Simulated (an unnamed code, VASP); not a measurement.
# P in VASP and in the unnamed code

POSCAR

```
P
1.0
    2.4072602641      0.0000000000      0.0000000000
    0.0000000000      2.4072602641      0.0000000000
    0.0000000000      0.0000000000      2.4073686090
P
1
Direct
    0.0000000000      0.0000000000      0.0000000000
```

File INCAR.step1:

```
PREC = Accurate
ENCUT = 520
ISMEAR = 0
SIGMA = 0.1
LREAL = False
LASPH = True
NELM = 100
NBANDS = 8
GGA = PE
ALGO = Normal
EDIFF = 1E-4
LWAVE = True
LCHARG = False
```

The input INCAR.step2:

```
PREC = Accurate
ENCUT = 520
EDIFF = 1E-6
ISMEAR = 0
SIGMA = 0.1
LREAL = False
LASPH = True
NELM = 100
ALGO = Normal
ISIF = 2
LWAVE = False
LCHARG = False
METAGGA = R2SCAN
LMIXTAU = True
NBANDS = 8
ISTART = 1
```

KPOINTS

```
regular mesh
0
Gamma
  18 18 18
```

Input for the unnamed code:

```yaml
crystal:
  lattice:
    - [2.4072602641, 0.0, 0.0]
    - [0.0, 2.4072602641, 0.0]
    - [0.0, 0.0, 2.407368609]
  atoms:
    - { symbol: P, position: [0.0, 0.0, 0.0] }
basis:
  ecutwfc: 500
kpoints:
  mp_grid: { grid: [18, 18, 18] }
  band_path:
    path:
      - [[0.0, 0.0, 0.0], [0.0, 0.4999925, 0.0], [0.4999925, 0.4999925, 0.0], [0.0, 0.0, 0.0], [0.4999925, 0.4999925, 0.500015], [0.0, 0.4999925, 0.0]]
      - [[0.4999925, 0.4999925, 0.500015], [0.4999925, 0.4999925, 0.0]]
    npoints: 14
hamiltonian:
  xc: r2scan
scf:
  occupations: { method: gaussian, width: 0.1 }
  n_extra_bands: 6
output:
  forces: true
  stress: true
  eigenvalues: true
  populations: true
  dos: { projected: true, de: 0.02, nscf_kmesh: { grid: [27, 27, 27] } }
  bader: true
  write_density: true
  write_potential: true
  elf: true
  volumetric_format: npy
```

Alike in both runs: task single point; functional r2SCAN; k mesh 18 × 18 × 18; occupations gaussian, width 0.1 eV; no spin polarisation.

|  | VASP | unnamed code |
| --- | --- | --- |
| version | VASP 6.6.1 | unnamed code |
| potentials or method | VASP PAW PBE potentials, release 64 (P) | scalar-relativistic, plane waves, PAW |
| plane-wave cutoff (eV) | 520 | 500 |
| valence electrons in the cell | 5 | 5 |

VASP gave:

```
gap on the k mesh at the Fermi level (eV) : none
pressure (GPa)                            : 4.1
```

What did the unnamed code give for the same quantities?

gap on the k mesh at the Fermi level (eV): none; pressure (GPa): 4.6.

VASP's potentials were made for PBE, not for r2SCAN. A gap of «none» marks a metal or a gap that the smearing closes. The functional is the same, so the differences come from potentials, cutoffs and numerics. The unnamed code's warnings: near symmetry operations not taken.

Run times:

- unnamed code: 34 s of wall time on 1 thread of an Arm Neoverse V1, started by `dft run input.yaml --threads 1 --pin off --max-ram 2560MiB --backend cpu --events-out ev --progress --plain --runs-dir out`.

Each time is that of a single run on a host shared with other jobs, which can slow it. A run may also have computed things that aren't shown. The unnamed code was a development build.
